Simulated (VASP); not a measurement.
# Al2Cu (Cmmm) in VASP: a series of runs

Al2Cu is run at these levels: r2SCAN; tasks: single point.

Everything below comes from runs of VASP 6.6.1. Logs are shortened: lines on timing, memory, paths and dates and some standing lists are left out, and cuts for length are marked.

**1. The cell of the first run**

The structure is orthorhombic, space group Cmmm (No. 65). The conventional cell has a = 5.703 Å, b = 8.176 Å, c = 4.088 Å, α = 90.00°, β = 90.00°, γ = 90.00°. Within 3.3 Å of Al (site symmetry mmm) lie 4 Cu at 2.52 Å and 6 Al at 2.85 to 3.02 Å. Al (site symmetry mmm) has 4 Cu at 2.47 Å and 6 Al at 2.77 to 2.85 Å within 3.3 Å. Al (site symmetry m2m) has 4 Cu at 2.32 to 2.66 Å and 6 Al at 2.77 to 3.02 Å within 3.1 Å. Cu (site symmetry 2mm) has 8 Al at 2.32 to 2.66 Å and 2 Cu at 2.76 to 2.95 Å within 3.1 Å.

**2. Single point, r2SCAN (atoms displaced along a vibrational mode)**

POSCAR reads:

```
Al2Cu
1.0
    4.0880282815      0.0000000000      0.0000000000
    0.0000000000      4.0880282815      2.8513253939
    0.0000000000     -4.0880282815      2.8513253939
Al Cu
4 2
Direct
    0.5000000000      0.7500000000      0.7500000000
    0.5000000000      0.2500000000      0.2500000000
    0.0000000000      0.4785960385      0.0214039615
    0.0000000000      0.0214039615      0.4785960385
    0.0000000000      0.4916953798      0.4916953798
    0.0000000000      0.0083046202      0.0083046202
```

INCAR.step1 reads:

```
SYSTEM = Al2Cu
ALGO = Normal ; EDIFF = 1E-4
ENCUT = 520 ; GGA = PE
ISMEAR = 0 ; LASPH = .True.
LCHARG = .False. ; LREAL = .False.
LWAVE = .True. ; NBANDS = 26
NELM = 100 ; PREC = Accurate
SIGMA = 0.15
```

INCAR.step2 reads:

```
SYSTEM = Al2Cu
ALGO = Normal ; EDIFF = 1E-7
ENCUT = 520 ; ISIF = 2
ISMEAR = 0 ; ISTART = 1
LASPH = .True. ; LCHARG = .True.
LELF = .True. ; LMIXTAU = .True.
LREAL = .False. ; LVHAR = .True.
LWAVE = .False. ; METAGGA = R2SCAN
NBANDS = 26 ; NELM = 100
PREC = Accurate ; SIGMA = 0.15
```

KPOINTS reads:

```
k-points
0
Gamma
  12 10 10
  0 0 0
```

Potentials or basis: VASP PAW PBE potentials, release 64 (Al, Cu).

The run is started by

```bash
$ cat potpaw_PBE.64/Al/POTCAR potpaw_PBE.64/Cu/POTCAR > POTCAR
$ cp INCAR.step1 INCAR
$ mpirun -np 1 vasp_std > vasp.out
$ cp INCAR.step2 INCAR
$ mpirun -np 1 vasp_std > vasp.out
```

OUTCAR:

```text
SYSTEM = Al2Cu
   EDIFF = 1E-7
   ENCUT = 520
   ISIF = 2
   ISMEAR = 0
   ISTART = 1
   LASPH = .True.
   LREAL = .False.
   METAGGA = R2SCAN
   NELM = 100
   PREC = Accurate

 ion  position               nearest neighbor table
   1  0.500  0.750  0.750-   5 2.52   6 2.52   5 2.52   6 2.52   2 2.85   2 2.85   3 3.02   4 3.02
                             4 3.02   3 3.02
   2  0.500  0.250  0.250-   5 2.47   6 2.47   5 2.47   6 2.47   3 2.77   4 2.77   3 2.77   4 2.77
                             1 2.85   1 2.85
   3  0.000  0.479  0.021-   5 2.32   6 2.32   6 2.66   5 2.66   2 2.77   2 2.77   4 2.87   4 2.87
                             1 3.02   1 3.02
   4  0.000  0.021  0.479-   5 2.32   6 2.32   6 2.66   5 2.66   2 2.77   2 2.77   3 2.87   3 2.87
                             1 3.02   1 3.02
   5  0.000  0.492  0.492-   3 2.32   4 2.32   2 2.47   2 2.47   1 2.52   1 2.52   4 2.66   3 2.66
                             6 2.76
   6  0.000  0.008  0.008-   3 2.32   4 2.32   2 2.47   2 2.47   1 2.52   1 2.52   4 2.66   3 2.66
                             5 2.76

  LATTYP: Found a base centered orthorhombic cell.
 ALAT       =     5.7026507878
 B/A-ratio  =     1.4337291318
 C/A-ratio  =     0.7168645659

  Lattice vectors:

 A1 = (   0.0000000000,   4.0880282815,   2.8513253939)
 A2 = (   0.0000000000,  -4.0880282815,   2.8513253939)
 A3 = (   4.0880282815,   0.0000000000,   0.0000000000)

Analysis of symmetry for initial positions (statically):
=====================================================================
 Subroutine PRICEL returns:
 Original cell was already a primitive cell.

 Routine SETGRP: Setting up the symmetry group for a
 base centered orthorhombic supercell.

 Subroutine GETGRP returns: Found  8 space group operations
 (whereof  4 operations were pure point group operations)
 out of a pool of  8 trial point group operations.

The static configuration has the point symmetry C_2v.
 The point group associated with its full space group is D_2h.

Analysis of symmetry for dynamics (positions and initial velocities):
=====================================================================
 Subroutine PRICEL returns:
 Original cell was already a primitive cell.

 Routine SETGRP: Setting up the symmetry group for a
 base centered orthorhombic supercell.

 Subroutine GETGRP returns: Found  8 space group operations
 (whereof  4 operations were pure point group operations)
 out of a pool of  8 trial point group operations.

The dynamic configuration has the point symmetry C_2v.
 The point group associated with its full space group is D_2h.

 Subroutine INISYM returns: Found  8 space group operations
 (whereof  4 operations are pure point group operations),
 and found     1 'primitive' translations

----------------------------------------------------------------------------------------

                                     Primitive cell

  volume of cell :      95.3026

  direct lattice vectors                    reciprocal lattice vectors
     4.088028281  0.000000000  0.000000000     0.244616703  0.000000000  0.000000000
     0.000000000  4.088028281  2.851325394     0.000000000  0.122308352  0.175357047
     0.000000000 -4.088028281  2.851325394     0.000000000 -0.122308352  0.175357047

  length of vectors
     4.088028281  4.984178140  4.984178140     0.244616703  0.213797630  0.213797630

  position of ions in fractional coordinates (direct lattice)
     0.500000000  0.750000000  0.750000000
     0.500000000  0.250000000  0.250000000
     0.000000000  0.478596039  0.021403961
     0.000000000  0.021403961  0.478596039
     0.000000000  0.491695380  0.491695380
     0.000000000  0.008304620  0.008304620

  ion indices of the primitive-cell ions
   primitive index   ion index
                 1           1
                 2           2
                 3           3
                 4           4
                 5           5
                 6           6

----------------------------------------------------------------------------------------

 KPOINTS: k-points

Automatic generation of k-mesh.
 Grid dimensions read from file:
 generate k-points for:   12   10   10

 Generating k-lattice:

  Cartesian coordinates                     Fractional coordinates (reciprocal lattice)
     0.020384725  0.000000000  0.000000000     0.083333333  0.000000000  0.000000000
     0.000000000  0.012230835  0.017535705     0.000000000  0.100000000  0.000000000
     0.000000000 -0.012230835  0.017535705     0.000000000  0.000000000  0.100000000

  Length of vectors
     0.020384725  0.021379763  0.021379763

  Shift w.r.t. Gamma in fractional coordinates (k-lattice)
     0.000000000  0.000000000  0.000000000

 Subroutine IBZKPT returns following result:
 ===========================================

 Found    217 irreducible k-points:

 Following reciprocal coordinates:
            Coordinates               Weight
  0.000000  0.000000  0.000000      1.000000
  0.083333  0.000000  0.000000      2.000000
  0.166667  0.000000  0.000000      2.000000
  0.250000  0.000000  0.000000      2.000000
  0.333333  0.000000  0.000000      2.000000
  0.416667  0.000000  0.000000      2.000000
[... 16 lines left out ...]
  0.083333  0.300000  0.000000      8.000000
  0.166667  0.300000  0.000000      8.000000
 [... further k-points ...]
   k-points           NKPTS =    217   k-points in BZ     NKDIM =    217   number of bands    NBANDS=     26
   number of dos      NEDOS =    301   number of ions     NIONS =      6
   total plane-waves  NPLWV =  48000
   dimension x,y,z NGX =    30 NGY =   40 NGZ =   40
   dimension x,y,z NGXF=    60 NGYF=   80 NGZF=   80
   ions per type =               4   2
   NGX,Y,Z   is equivalent  to a cutoff of  12.20, 13.34, 13.34 a.u.
   NGXF,Y,Z  is equivalent  to a cutoff of  24.40, 26.68, 26.68 a.u.
 SYSTEM =  Al2Cu
   PREC   = accura    normal or accurate (medium, high low for compatibility)
   ISTART =      1    job   : 0-new  1-cont  2-samecut
   ICHARG =      0    charge: 1-file 2-atom 10-const
   ISPIN  =      1    spin polarized calculation?
   LNONCOLLINEAR =      F non collinear calculations
   LSORBIT =      F    spin-orbit coupling
   LASPH  =      T    aspherical Exc in radial PAW
   ENCUT  =  520.0 eV  38.22 Ry    6.18 a.u.   7.60  9.27  9.27*2*pi/ulx,y,z
   NELM   =    100;   NELMIN=  2; NELMDL=  0     # of ELM steps
   EDIFF  = 0.1E-06   stopping-criterion for ELM
   LREAL  =      F    real-space projection
   EDIFFG = 0.1E-05   stopping-criterion for IOM
   NSW    =      0    number of steps for IOM
   IBRION =     -1    ionic relax: 0-MD 1-quasi-New 2-CG
   NFREE  =      0    steps in history (QN), initial steepest desc. (CG)
   ISIF   =      2    stress and relaxation
   ISYM   =      2    0-nonsym 1-usesym 2-fastsym
   POTIM  = 0.5000    time-step for ionic-motion
   TEBEG  =    0.0;   TEEND  =   0.0 temperature during run
   PSTRESS=    0.0 pullay stress
   NELECT =      34.0000    total number of electrons
   NUPDOWN=      -1.0000    fix difference up-down
   EMIN   =  10.00;   EMAX   =-10.00  energy-range for DOS
   EFERMI =   0.00;   METHOD = LEGACY
   ISMEAR =     0;   SIGMA  =   0.15  broadening in eV -4-tet -1-fermi 0-gaus
   EFERMI_NEDOS =   21; number of points for ismear=-14 and -15
   IALGO  =     38    algorithm
   IMIX   =      4    mixing-type and parameters
     AMIX     =   0.40;   BMIX     =  1.00
     AMIX_MAG =   1.60;   BMIX_MAG =  1.00
  volume/ion in A,a.u.               =      15.88       107.19
  Fermi-wavevector in a.u.,A,eV,Ry     =   1.161091  2.194144 18.342456  1.348132
  Thomas-Fermi vector in A             =   2.297667
   LORBIT       =      0    0 simple, 1 ext, 2 COOP (PROOUT), +10 PAW based schemes
   METAGGA = R2SCAN    functional components
   LHFCALC =     F    Hartree Fock is set to
   AEXX    =    0.0000 exact exchange contribution
   IVDW    =     0    specifies the selected vdW correction
   LEPSILON=     F    determine dielectric tensor
   LRPA    =     F    only Hartree local field effects (RPA)
 non-spin polarized calculation
 Gauss-broadening in eV      SIGMA  =   0.15
  energy-cutoff  :      520.00
  volume of cell :       95.30
 maximum number of plane-waves:      2616
   NGX = 15   NGY = 19   NGZ = 19

 number of electron      33.9999973 magnetization

 Free energy of the ion-electron system (eV)
  ---------------------------------------------------
  ext. energy  EPLUGINS =         0.00000000
  ---------------------------------------------------
  free energy    TOTEN  =       -48.37045731 eV

  energy without entropy =      -48.35207360  energy(sigma->0) =      -48.36126546

 E-fermi :   7.3265     XC(G=0): -11.2034

 val. band max:        7.3113874160   @ k =   0.0833  -0.3000   0.3000
 cond. band min:       7.3278890546   @ k =   0.0833   0.2000   0.2000
 fundamental gap:      0.0165016386
 Fermi energy:         7.3265335184

 k-point     1 :       0.0000    0.0000    0.0000
  band No.  band energies     occupation
      1      -3.9888      2.00000
      2       1.0243      2.00000
      3       1.5569      2.00000
      4       1.7839      2.00000
      5       1.7916      2.00000
      6       1.9365      2.00000
[... 18 lines left out ...]
     25      13.9843      0.00000
     26      13.9908      0.00000

 k-point     2 :       0.0833    0.0000    0.0000
  band No.  band energies     occupation
      1      -3.9265      2.00000
      2       1.0444      2.00000
      3       1.5157      2.00000
      4       1.7357      2.00000
      5       1.8399      2.00000
      6       1.9105      2.00000
[... 18 lines left out ...]
     25      13.5198      0.00000
[... 608 lines left out ...]
     25      13.4385      0.00000
     26      14.0840      0.00000

 k-point    24 :       0.1667    0.3000    0.0000
  band No.  band energies     occupation
      1      -3.1212      2.00000
      2      -0.3867      2.00000
      3       1.2697      2.00000
      4       1.4813      2.00000
      5       1.9188      2.00000
      6       2.1153      2.00000
[... 18 lines left out ...]
     25      13.0002      0.00000
     26      14.7112      0.00000

 [... further k-points ...]

------------------------ aborting loop because EDIFF is reached ----------------------------------------

  FORCE on cell =-STRESS in cart. coord.  units (eV):
  Direction    XX          YY          ZZ          XY          YZ          ZX
  --------------------------------------------------------------------------------------
  -------------------------------------------------------------------------------------
  Total        0.6527179      2.2570912      0.9800532      0.0000000      0.0000000      0.0000000
  in kB       10.9731556     37.9450504     16.4761477      0.0000000      0.0000000      0.0000000
  external PRESSURE =      21.7981179 kB  Pullay stress =       0.0000000 kB

 VOLUME and BASIS-vectors are now :
 -----------------------------------------------------------------------------
  energy-cutoff  :      520.00
  volume of cell :       95.30
      direct lattice vectors                 reciprocal lattice vectors
     4.088028281  0.000000000  0.000000000     0.244616703  0.000000000  0.000000000
     0.000000000  4.088028281  2.851325394     0.000000000  0.122308352  0.175357047
     0.000000000 -4.088028281  2.851325394     0.000000000 -0.122308352  0.175357047

 POSITION                                       TOTAL-FORCE (eV/Angst)
 -----------------------------------------------------------------------------------
      2.04401      0.00000      4.27699         0.000000     -0.000000     -0.000000
      2.04401      0.00000      1.42566         0.000000     -0.000000     -0.000000
      0.00000      1.86901      1.42566         0.000000      2.326488     -0.000000
      0.00000     -1.86901      1.42566         0.000000     -2.326488     -0.000000
      0.00000      0.00000      2.80397         0.000000     -0.000000      1.520100
      0.00000      0.00000      0.04736         0.000000     -0.000000     -1.520100
 -----------------------------------------------------------------------------------
    total drift:                                0.000000     -0.000000     -0.000000

  FREE ENERGIE OF THE ION-ELECTRON SYSTEM (eV)
  ---------------------------------------------------
  free  energy   TOTEN  =       -48.3704573078 eV

  energy  without entropy=      -48.3520736025  energy(sigma->0) =      -48.36126546
```

Run time: 17 min. Hardware: 1 thread of Intel Xeon 6975P-C (Granite Rapids), shared host; peak memory 0.55 GiB.

Results:

```
Free energy            : -48.3705 eV
Pressure               : 2.2 GPa
Largest force          : 2.326 eV/Å
Band gap on the k mesh : zero (bands 17 and 18 overlap by 3.63 eV)
```

Forces on the atoms (eV/Å):
```
Al   0.000  0.000  0.000
Al   0.000  0.000  0.000
Al   0.000  2.326  0.000
Al   0.000 -2.326  0.000
Cu   0.000  0.000  1.520
Cu   0.000  0.000 -1.520
```

Caveat: the cell differs from its parent crystal (atoms displaced along a vibrational mode); the PAW data sets were made with another functional, which shifts forces and pressure a little.

**3. Single point, r2SCAN (atoms displaced along a vibrational mode)**

POSCAR reads:

```
Al2Cu
1.0
    4.0880282815      0.0000000000      0.0000000000
    0.0000000000      4.0880282815      2.8513253939
    0.0000000000     -4.0880282815      2.8513253939
Al Cu
4 2
Direct
    0.5000000000      0.7500000000      0.7500000000
    0.5000000000      0.2500000000      0.2500000000
    0.0000000000      0.4847114561      0.0152885439
    0.0000000000      0.0152885439      0.4847114561
    0.0000000000      0.4940681284      0.4940681284
    0.0000000000      0.0059318716      0.0059318716
```

INCAR.step1 reads:

```
ALGO = Normal
EDIFF = 1E-4
ENCUT = 520
GGA = PE
ISMEAR = 0
LASPH = True
LCHARG = False
LREAL = False
LWAVE = True
NBANDS = 26
NELM = 100
PREC = Accurate
SIGMA = 0.15
```

INCAR.step2 reads:

```
ALGO = Normal
EDIFF = 1E-7
ENCUT = 520
ISIF = 2
ISMEAR = 0
ISTART = 1
LASPH = True
LCHARG = True
LELF = True
LMIXTAU = True
LREAL = False
LVHAR = True
LWAVE = False
METAGGA = R2SCAN
NBANDS = 26
NELM = 100
PREC = Accurate
SIGMA = 0.15
```

KPOINTS reads:

```
k-points
0
Gamma
  12 10 10
```

Potentials or basis: VASP PAW PBE potentials, release 64 (Al, Cu).

The run is started by

```bash
$ cat potpaw_PBE.64/Al/POTCAR potpaw_PBE.64/Cu/POTCAR > POTCAR
$ cp INCAR.step1 INCAR
$ mpirun -np 1 vasp_std > vasp.out
$ cp INCAR.step2 INCAR
$ mpirun -np 1 vasp_std > vasp.out
```

Run time: 18 min. Hardware: 1 thread of Intel Xeon 6975P-C (Granite Rapids), shared host; peak memory 0.56 GiB.

It converged, with:

```
Free energy            : -48.6024 eV
Pressure               : 1.1 GPa
Largest force          : 1.625 eV/Å
Band gap on the k mesh : zero (bands 17 and 18 overlap by 3.62 eV)
```

Forces in eV/Å, atoms in the order of the input:
```
Al   0.000  0.000  0.000
Al   0.000  0.000  0.000
Al   0.000  1.625  0.000
Al   0.000 -1.625  0.000
Cu   0.000  0.000  1.047
Cu   0.000  0.000 -1.047
```

Stress tensor (GPa, compression positive):
```
0.75 0.00 0.00
0.00 1.91 0.00
0.00 0.00 0.54
```

Levels at points of the mesh, in eV from the Fermi level:
```csv
k point,band 14,band 15,band 16,band 17,band 18,band 19,band 20,band 21
"(0.00, 0.00, 0.00)",-2.68,-2.62,-2.62,-1.73,0.04,0.97,3.95,4.11
"(0.50, 0.00, 0.00)",-2.52,-2.47,-1.22,-0.96,-0.87,0.15,0.17,1.62
"(0.00, 0.50, 0.00)",-3.27,-0.65,-0.25,0.51,0.52,1.43,1.58,4.07
"(0.50, 0.50, 0.00)",-4.17,-2.39,-2.20,-0.91,-0.68,2.36,2.52,3.44
"(0.00, 0.50, 0.50)",-3.18,-1.32,1.62,1.90,2.06,2.64,2.77,2.78
"(0.50, 0.50, 0.50)",-4.31,-3.32,-2.60,-2.60,-1.72,3.97,4.11,4.67
```

Caveat: the cell differs from its parent crystal (atoms displaced along a vibrational mode); the PAW data sets were made with another functional, which shifts forces and pressure a little.
